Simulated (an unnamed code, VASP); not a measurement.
**SnSe2 in VASP and in the unnamed code**

The input INCAR:

```
  PREC = Accurate
  ENCUT = 520
  EDIFF = 1E-6
  ISMEAR = 0
  SIGMA = 0.03
  LREAL = False
  LASPH = True
  NELM = 60
  ALGO = Normal
  ISIF = 2
  LWAVE = False
  LCHARG = False
  GGA = PE
  IVDW = 12
  NBANDS = 35
```

File KPOINTS:

```
regular mesh
0
Gamma
  10 10 3
```

The input POSCAR:

```
SnSe2
1.0
   -3.8390485956      0.0000000000      0.0000000000
   -1.9195242978     -3.3247136102      0.0000000000
    0.0000000000      0.0000000000     12.5232622210
Sn Se
2 4
Direct
    0.0000000000      0.0000000000      0.7200557256
    0.0000000000      0.0000000000      0.2400185752
    0.3333333333      0.3333333333      0.8473390143
    0.3333333333      0.3333333333      0.3673018638
    0.6666666667      0.6666666667      0.1127352866
    0.6666666667      0.6666666667      0.5927724370
```

Input for the unnamed code:

```yaml
crystal:
  lattice:
    - [-3.8390485956, 0.0, 0.0]
    - [-1.9195242978, -3.3247136102, 0.0]
    - [0.0, 0.0, 12.523262221]
  atoms:
    - { symbol: Sn, position: [0.0, 0.0, 0.7200557256] }
    - { symbol: Sn, position: [0.0, 0.0, 0.2400185752] }
    - { symbol: Se, position: [0.3333333333, 0.3333333333, 0.8473390143] }
    - { symbol: Se, position: [0.3333333333, 0.3333333333, 0.3673018638] }
    - { symbol: Se, position: [0.6666666667, 0.6666666667, 0.1127352866] }
    - { symbol: Se, position: [0.6666666667, 0.6666666667, 0.592772437] }
basis:
  ecutwfc: 420
kpoints:
  mp_grid: { grid: [10, 10, 3] }
hamiltonian:
  xc: pbe
  dispersion: d3bj
scf:
  occupations: { method: gaussian, width: 0.03 }
output:
  forces: true
  stress: true
  eigenvalues: true
```

Alike in both runs: task single point; functional PBE; dispersion D3(BJ); k mesh 10 × 10 × 3; occupations gaussian, width 0.03 eV; no spin polarisation.

|  | VASP | unnamed code |
| --- | --- | --- |
| version | VASP 6.6.1 | unnamed code |
| potentials or method | VASP PAW PBE potentials, release 64 (Sn_d, Se) | scalar-relativistic, plane waves, PAW |
| plane-wave cutoff (eV) | 520 | 420 |
| valence electrons in the cell | 52 | 92 |

```csv
,VASP,unnamed code,unnamed code less VASP
gap on the k mesh at the Fermi level (eV),0.59,0.60,+0.004
least direct gap on the mesh (eV),0.94,0.94,+0.002
pressure (GPa),-0.3,-0.4,-0.06
"traceless stress, the component that is largest in VASP (GPa)",-0.16,-0.17,-0.009
rms of the force components (eV/Å),0.033,0.028,-0.0050
```

Atom by atom the forces differ by 0.006 eV/Å (rms over components). VASP's potentials hold 52 valence electrons a cell and the unnamed code's 92, so a difference there can come from the potentials and not from the codes.

Cost of the runs:

|  | VASP | unnamed code |
| --- | --- | --- |
| wall time | not given | 13 s |
| run on | 1 core | 2 threads |
| processor | Intel Xeon 6975P-C (Granite Rapids) | Intel Xeon Platinum 8259CL (Skylake/Cascade Lake) |
| launch command | `mpirun -np 1 vasp_std > vasp.out` | `dft run input.yaml --threads 2 --pin off --max-ram 5120MiB --backend cpu --events-out ev --progress --plain --runs-dir out` |

Each run was timed once on a shared host, so it is rough. A run may also have computed things that aren't shown. The unnamed code was a development build. These times show the scale of the cost.
